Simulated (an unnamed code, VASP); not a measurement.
**One calculation of CsBr, two programs**

```
Cs Br
1.0
     0.00000    4.09177    4.09177
     4.09177    0.00000    4.09177
     4.09177    4.09177    0.00000
Cs Br
1 1
Direct
  0.00000 0.00000 0.00000
  0.25000 0.25000 0.25000
```

Alike in both runs: task single point; functional PBE-based global hybrid with a share of 0.1 of exact exchange; k mesh 2 × 2 × 2; no spin polarisation.

```csv
,VASP,unnamed code
version,VASP 6.6.1,unnamed code
potentials or method,"VASP PAW PBE potentials, release 64 (Cs_sv, Br)",plane waves
plane-wave cutoff (eV),400,420
occupations,"gaussian, width 0.01 eV",fixed
valence electrons in the cell,16,16
```

```tsv
	VASP	unnamed code	unnamed code less VASP
gap on the k mesh at the Fermi level (eV)	4.70	4.67	-0.020
pressure (GPa)	0.0	0.0	+0.06
```

VASP's potentials were made for PBE, not for PBE-based global hybrid. The unnamed code's warnings: stress exchange threshold loose, stress scf threshold loose.

The k mesh is coarse, so the values compare programs but aren't converged. Neither program's run includes spin-orbit coupling.

Run times:

|  | VASP | unnamed code |
| --- | --- | --- |
| wall time | not given | 5 s |
| run on | 1 core | 4 threads |
| processor | Intel Xeon 8259CL | Intel Xeon Platinum 8259CL (Skylake/Cascade Lake) |
| launch command | `mpirun -np 1 vasp_std > vasp.out` | `dft run input.yaml --threads 4 --pin off --max-ram 3686MiB --backend cpu --events-out ev --progress --plain --runs-dir out` |

Each time is that of a single run on a shared host, so it is rough. A run may also have computed things that aren't shown. The unnamed code was a development build. These times show the scale of the cost.
